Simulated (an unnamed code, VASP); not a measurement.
GaN: VASP beside the unnamed code

INCAR

```
SYSTEM = GaN
PREC = Accurate
ENCUT = 520
EDIFF = 1E-7
ISMEAR = 0
SIGMA = 0.01
LREAL = Auto
LASPH = .TRUE.
NELM = 60
ALGO = Normal
ISIF = 2
LWAVE = .FALSE.
LCHARG = .FALSE.
GGA = PE
NBANDS = 86
```

Contents of KPOINTS:

```
regular mesh
0
G
  3 3 3
  0 0 0
```

Contents of POSCAR:

```
GaN
1.0
    0.0000000000      0.0000000000     -5.2431683713
   -3.2183708025     -5.5743817476      0.0000000000
   -3.2183708025      5.5743817476      0.0000000000
Ga N
8 8
Direct
    0.5008651418      0.1666666667      0.8333333333
    0.5008651418      0.1666666667      0.3333333333
    0.5008651418      0.6666666667      0.8333333333
    0.5008651418      0.6666666667      0.3333333333
    0.0008651418      0.3333333333      0.1666666667
    0.0008651418      0.3333333333      0.6666666667
    0.0008651418      0.8333333333      0.1666666667
    0.0008651418      0.8333333333      0.6666666667
    0.1241348582      0.1666666667      0.8333333333
    0.1241348582      0.1666666667      0.3333333333
    0.1241348582      0.6666666667      0.8333333333
    0.1241348582      0.6666666667      0.3333333333
    0.6241348582      0.3333333333      0.1666666667
    0.6241348582      0.3333333333      0.6666666667
    0.6241348582      0.8333333333      0.1666666667
    0.6241348582      0.8333333333      0.6666666667
```

Input for the unnamed code:

```yaml
crystal:
  lattice:
    - [0.0, 0.0, -5.2431683713]
    - [-3.2183708025, -5.5743817476, 0.0]
    - [-3.2183708025, 5.5743817476, 0.0]
  atoms:
    - { symbol: Ga, position: [0.5008651418, 0.1666666667, 0.8333333333] }
    - { symbol: Ga, position: [0.5008651418, 0.1666666667, 0.3333333333] }
    - { symbol: Ga, position: [0.5008651418, 0.6666666667, 0.8333333333] }
    - { symbol: Ga, position: [0.5008651418, 0.6666666667, 0.3333333333] }
    - { symbol: Ga, position: [0.0008651418, 0.3333333333, 0.1666666667] }
    - { symbol: Ga, position: [0.0008651418, 0.3333333333, 0.6666666667] }
    - { symbol: Ga, position: [0.0008651418, 0.8333333333, 0.1666666667] }
    - { symbol: Ga, position: [0.0008651418, 0.8333333333, 0.6666666667] }
    - { symbol: "N", position: [0.1241348582, 0.1666666667, 0.8333333333] }
    - { symbol: "N", position: [0.1241348582, 0.1666666667, 0.3333333333] }
    - { symbol: "N", position: [0.1241348582, 0.6666666667, 0.8333333333] }
    - { symbol: "N", position: [0.1241348582, 0.6666666667, 0.3333333333] }
    - { symbol: "N", position: [0.6241348582, 0.3333333333, 0.1666666667] }
    - { symbol: "N", position: [0.6241348582, 0.3333333333, 0.6666666667] }
    - { symbol: "N", position: [0.6241348582, 0.8333333333, 0.1666666667] }
    - { symbol: "N", position: [0.6241348582, 0.8333333333, 0.6666666667] }
basis:
  ecutwfc: 420
  xc_grid: 2
kpoints:
  mp_grid: { grid: [3, 3, 3], shift: [0.0, 0.0, 0.0] }
hamiltonian:
  xc: pbe
scf:
  occupations: { method: gaussian, width: 0.01 }
output:
  forces: true
  stress: true
  eigenvalues: true
```

Alike in both runs: task single point; functional PBE; k mesh 3 × 3 × 3; occupations gaussian, width 0.01 eV; no spin polarisation.

|  | VASP | unnamed code |
| --- | --- | --- |
| version | VASP 6.6.1 | unnamed code |
| potentials or method | VASP PAW PBE potentials, release 64 (Ga_d, N) | scalar-relativistic, plane waves, PAW |
| plane-wave cutoff (eV) | 520 | 420 |
| valence electrons in the cell | 144 | 144 |

|  | VASP | unnamed code | unnamed code less VASP |
| --- | --- | --- | --- |
| gap on the k mesh at the Fermi level (eV) | 1.71 | 1.71 | -0.005 |
| least direct gap on the mesh (eV) | 1.71 | 1.71 | -0.005 |
| pressure (GPa) | 0.0 | 0.0 | -0.07 |

Run times:

- unnamed code: 5.3 s of wall time on 4 threads of an AMD EPYC (Zen 3), started by `dft run input.yaml --threads 4 --pin off --max-ram 8192MiB --backend cpu --events-out ev --progress --plain --runs-dir out`.

Each time is that of a single run on a host shared with other jobs, which can slow it. A time includes anything else that the run computed. The unnamed code was a development build. These times show the scale of the cost.
